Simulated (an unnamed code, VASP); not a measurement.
One calculation of Bi, two programs

File INCAR:

```
SYSTEM = Bi
ALGO     = Normal         ! electronic algorithm
EDIFF    = 1E-7           ! SCF threshold, eV
EDIFFG   = -0.04          ! ionic threshold
ENCUT    = 600            ! plane-wave cutoff, eV
GGA      = PS             ! functional
IBRION   = 2              ! ionic algorithm
ISIF     = 3              ! what is computed and relaxed
ISMEAR   = 0              ! smearing method
LASPH    = .TRUE.         ! aspherical terms in the spheres
LCHARG   = .FALSE.        ! write CHGCAR
LREAL    = .FALSE.        ! projectors in reciprocal space
LWAVE    = .FALSE.        ! write WAVECAR
NELM     = 80             ! most SCF steps
NSW      = 90             ! ionic steps
PREC     = Accurate       ! precision mode
SIGMA    = 0.1            ! smearing width, eV
```

Contents of KPOINTS:

```
k-points
0
G
  6 6 6
  0 0 0
```

File POSCAR:

```
Bi
1.0
    0.0000000000      2.6228611384      2.6228611384
    2.6228611384      0.0000000000      2.6228611384
    2.6228611384      2.6228611384      0.0000000000
Bi
1
Direct
    0.0000000000      0.0000000000      0.0000000000
```

Input for the unnamed code:

```yaml
crystal:
  lattice:
    - [0.0, 2.6228611384, 2.6228611384]
    - [2.6228611384, 0.0, 2.6228611384]
    - [2.6228611384, 2.6228611384, 0.0]
  atoms:
    - { symbol: Bi, position: [0.0, 0.0, 0.0] }
basis:
  ecutwfc: 420
kpoints:
  mp_grid: { grid: [6, 6, 6] }
hamiltonian:
  xc: pbesol
scf:
  occupations: { method: gaussian, width: 0.1 }
  lower_state_search: "off"
output:
  forces: true
  stress: true
  eigenvalues: true
relax:
  adjacent_minimum: "off"
  f_tol: 0.04
  max_steps: 70
  cell: { stress_tol: 0.4 }
```

Alike in both runs: task relaxation of cell and atoms; functional PBEsol; k mesh 6 × 6 × 6; occupations gaussian, width 0.1 eV; no spin polarisation.

|  | VASP | unnamed code |
| --- | --- | --- |
| version | VASP 6.6.1 | unnamed code |
| potentials or method | VASP PAW PBE potentials, release 64 (Bi_d), cutoff 600 eV | scalar-relativistic, plane waves, PAW |
| valence electrons in the cell | 15 | 15 |

```tsv
	VASP	unnamed code	unnamed code less VASP
gap on the k mesh at the Fermi level, each at its own relaxed structure (eV)	none	none	-
relaxed volume (Å³/atom)	30.11	30.11	-0.005
relaxed cell length with the largest relative difference (Å)	3.492	3.492	-0.0002
```

VASP's potentials were made for PBE, not for PBEsol. A gap of «none» marks a metal or a gap that the smearing closes.

Neither program's run includes spin-orbit coupling. Noted on VASP's run: the volume moved by over 15 %.
